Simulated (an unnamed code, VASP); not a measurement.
**AgI: VASP beside the unnamed code**

File INCAR:

```
SYSTEM = AgI
  PREC = Accurate
  ENCUT = 500
  EDIFF = 1E-7
  ISMEAR = 0
  SIGMA = 0.02
  LREAL = .FALSE.
  LASPH = .TRUE.
  NELM = 120
  ALGO = Normal
  ISIF = 3
  LWAVE = .FALSE.
  LCHARG = .FALSE.
  IBRION = 2
  NSW = 100
  EDIFFG = -0.005
  GGA_COMPAT = .FALSE.
  NELMIN = 4
```

The input KPOINTS:

```
regular mesh
0
G
  8 8 8
  0 0 0
```

File POSCAR:

```
AgI
1.0
   -2.2453025837      2.2453025837      3.1716346899
    2.2453025837     -2.2453025837      3.1716346899
    2.2453025837      2.2453025837     -3.1716346899
Ag I
1 1
Direct
    0.2500000000      0.7500000000      0.5000000000
    0.0000000000      0.0000000000      0.0000000000
```

Input for the unnamed code:

```yaml
crystal:
  lattice:
    - [-2.2453025837, 2.2453025837, 3.1716346899]
    - [2.2453025837, -2.2453025837, 3.1716346899]
    - [2.2453025837, 2.2453025837, -3.1716346899]
  atoms:
    - { symbol: Ag, position: [0.25, 0.75, 0.5] }
    - { symbol: I, position: [0.0, 0.0, 0.0] }
basis:
  ecutwfc: 420
kpoints:
  mp_grid: { grid: [8, 8, 8] }
hamiltonian:
  xc: lda
scf:
  occupations: { method: gaussian, width: 0.02 }
output:
  forces: true
  stress: true
  eigenvalues: true
relax:
  adjacent_minimum: "off"
  f_tol: 0.005
  max_steps: 80
  cell: { stress_tol: 0.05 }
```

Alike in both runs: task relaxation of cell and atoms; functional LDA; k mesh 8 × 8 × 8; occupations gaussian, width 0.02 eV; no spin polarisation.

|  | VASP | unnamed code |
| --- | --- | --- |
| version | VASP 6.6.1 | unnamed code |
| potentials or method | VASP PAW LDA potentials, release 64 (Ag, I), cutoff 500 eV | scalar-relativistic, plane waves, PAW |
| valence electrons in the cell | 18 | 36 |

```csv
,VASP,unnamed code,unnamed code less VASP
"gap on the k mesh at the Fermi level, each at its own relaxed structure (eV)",1.09,1.06,-0.035
relaxed volume (Å³/atom),31.98,31.98,0.000
relaxed cell length with the largest relative difference (Å),4.488,4.488,0.0000
```

LDA's correlation is that of Perdew and Zunger in VASP and of Perdew and Wang (1992) in the unnamed code. VASP's potentials hold 18 valence electrons a cell and the unnamed code's 36, so a difference there can come from the potentials and not from the codes.

Spin-orbit coupling is off throughout. Noted on VASP's run: the relaxation stopped at its first step, so nothing moved.
